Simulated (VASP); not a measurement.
Write the native input for VASP 6.6.1 that does the following.

```yaml
Task: single point
Functional: r2SCAN
Potentials_or_basis: VASP PAW PBE potentials, release 64 (Na_pv, Ir, Br)
Cutoff: 520 eV
k_mesh: 5 × 3 × 3
Occupations: gaussian, width 0.1 eV
Spin: no spin polarisation
Dipole_correction: no
Further_INCAR_settings: ALGO = Normal; EDIFF = 1e-06; NBANDS = 40
```

Crystal: Na2IrBr.

```
Na Ir Br
1.0
     4.09542    0.00000    0.00000
     0.00000    6.98053    0.00000
     0.00000   -2.39287    6.67235
Na Ir Br
4 2 2
Direct
  0.02037 0.76842 0.25537
  0.52121 0.76797 0.75364
  0.02121 0.23203 0.74636
  0.52037 0.23158 0.24463
  0.52013 0.50073 0.00034
  0.02013 0.49927 0.49966
  0.02162 0.99945 0.99954
  0.52162 0.00055 0.50046
```

One way to write it, as run:

POSCAR

```
Na2IrBr
1.0
    4.0954246400      0.0000000000      0.0000000000
    0.0000000000      6.9805318800      0.0000000000
    0.0000000000     -2.3928704200      6.6723523400
Na Ir Br
4 2 2
Direct
    0.0203700000      0.7684200000      0.2553700000
    0.5212100000      0.7679700000      0.7536400000
    0.0212100000      0.2320300000      0.7463600000
    0.5203700000      0.2315800000      0.2446300000
    0.5201300000      0.5007300000      0.0003400000
    0.0201300000      0.4992700000      0.4996600000
    0.0216200000      0.9994500000      0.9995400000
    0.5216200000      0.0005500000      0.5004600000
```

INCAR.step1

```
PREC     = Accurate       # precision mode
ENCUT    = 520            # plane-wave cutoff, eV
ISMEAR   = 0              # smearing method
SIGMA    = 0.1            # smearing width, eV
LREAL    = F              # projectors in reciprocal space
LASPH    = T              # aspherical terms in the spheres
NELM     = 100            # most SCF steps
NBANDS   = 40             # bands
GGA      = PE             # functional
ALGO     = Normal         # electronic algorithm
EDIFF    = 1E-4           # SCF threshold, eV
LWAVE    = T              # write WAVECAR
LCHARG   = F              # write CHGCAR
```

INCAR.step2

```
PREC     = Accurate       # precision mode
ENCUT    = 520            # plane-wave cutoff, eV
EDIFF    = 1E-6           # SCF threshold, eV
ISMEAR   = 0              # smearing method
SIGMA    = 0.1            # smearing width, eV
LREAL    = F              # projectors in reciprocal space
LASPH    = T              # aspherical terms in the spheres
NELM     = 100            # most SCF steps
ALGO     = Normal         # electronic algorithm
ISIF     = 2              # what is computed and relaxed
LWAVE    = F              # write WAVECAR
LCHARG   = F              # write CHGCAR
METAGGA  = R2SCAN         # meta-GGA
LMIXTAU  = T            
NBANDS   = 40             # bands
ISTART   = 1
```

KPOINTS

```
regular mesh
0
Gamma
  5 3 3
```

Potentials or basis: VASP PAW PBE potentials, release 64 (Na_pv, Ir, Br).

Command:

```sh
$ cat potpaw_PBE.64/Na_pv/POTCAR potpaw_PBE.64/Ir/POTCAR potpaw_PBE.64/Br/POTCAR > POTCAR
$ cp INCAR.step1 INCAR
$ mpirun -np 1 vasp_std > vasp.out
$ cp INCAR.step2 INCAR
$ mpirun -np 1 vasp_std > vasp.out
```

Results of the run:

```json
{
 "Pressure": "0.4 GPa",
 "Largest force": "0.085 eV/Å",
 "Band gap on the k mesh": "zero (bands 30 and 31 overlap by 0.16 eV)"
}
```

Caveat: the stress differs along the axes, from -2 to 5 GPa; the PAW data sets were made with another functional, which shifts forces and pressure a little; spin-orbit coupling is left out, which moves the levels of the heavy elements.

Run time: 5.3 min on 1 thread of AMD EPYC 9R45 96-Core Processor (Zen 5) (shared host), peak memory 0.35 GiB.
